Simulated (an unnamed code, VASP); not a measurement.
ZnSe: VASP beside the unnamed code

The input INCAR:

```
SYSTEM = ZnSe
ALGO = Normal
EDIFF = 1E-6
ENCUT = 520
GGA = CA
ISIF = 2
ISMEAR = 0
LASPH = .True.
LCHARG = .True.
LELF = .True.
LREAL = .False.
LVHAR = .True.
LWAVE = .False.
NBANDS = 26
NELM = 100
PREC = Accurate
SIGMA = 0.05
```

File KPOINTS:

```
k-points
0
Gamma
  8 8 6
  0 0 0
```

File POSCAR:

```
ZnSe
1.0
    3.8547617266      0.0000000000      0.0000000000
    0.0000000000      3.8547617266      0.0000000000
    0.0000000000      0.0000000000      5.0874920055
Zn Se
2 2
Direct
    0.0000000000      0.0000000000      0.0000000000
    0.5000000000      0.5000000000      0.0000000000
    0.0000000000      0.5000000000      0.3361676647
    0.5000000000      0.0000000000      0.6638323353
```

Input for the unnamed code:

```yaml
crystal:
  lattice:
    - [3.8547617266, 0.0, 0.0]
    - [0.0, 3.8547617266, 0.0]
    - [0.0, 0.0, 5.0874920055]
  atoms:
    - { symbol: Zn, position: [0.0, 0.0, 0.0] }
    - { symbol: Zn, position: [0.5, 0.5, 0.0] }
    - { symbol: Se, position: [0.0, 0.5, 0.3361676647] }
    - { symbol: Se, position: [0.5, 0.0, 0.6638323353] }
basis:
  ecutwfc: 520.0
kpoints:
  mp_grid: { grid: [8, 8, 6] }
hamiltonian:
  xc: lda
scf:
  occupations: { method: gaussian, width: 0.05 }
output:
  forces: true
  stress: true
  eigenvalues: true
  write_density: true
  write_potential: true
  elf: true
  volumetric_format: npy
```

Alike in both runs: task single point; functional LDA; k mesh 8 × 8 × 6; occupations gaussian, width 0.05 eV; no spin polarisation.

```csv
,VASP,unnamed code
version,VASP 6.6.1,unnamed code
potentials or method,"VASP PAW LDA potentials, release 64 (Zn, Se)","scalar-relativistic, plane waves, PAW"
plane-wave cutoff (eV),520,520
valence electrons in the cell,36,56
```

VASP gave:

- gap on the k mesh at the Fermi level (eV): 0.49
- least direct gap on the mesh (eV): 0.49
- pressure (GPa): -1.7
- traceless stress, the component that is largest in VASP (GPa): -6.11
- rms of the force components (eV/Å): 0.872

Q: Estimate the unnamed code's values.

A: gap on the k mesh at the Fermi level (eV): 0.47; least direct gap on the mesh (eV): 0.47; pressure (GPa): -2.1; traceless stress, the component that is largest in VASP (GPa): -6.12; rms of the force components (eV/Å): 0.888.

LDA's correlation is that of Perdew and Zunger in VASP and of Perdew and Wang (1992) in the unnamed code. Atom by atom the forces differ by 0.017 eV/Å (rms over components). VASP's potentials hold 36 valence electrons a cell and the unnamed code's 56, so a difference there can come from the potentials and not from the codes.

Time and hardware:

- unnamed code: 16 s of wall time on 1 thread of an Intel Xeon Platinum 8259CL (Skylake/Cascade Lake), started by `dft run input.yaml --threads 1 --pin off --max-ram 2048MiB --backend cpu --events-out ev --progress --plain --runs-dir out`.

Each run was timed once on a shared host, so it is rough. A run may also have computed things that aren't shown. The unnamed code was a development build.
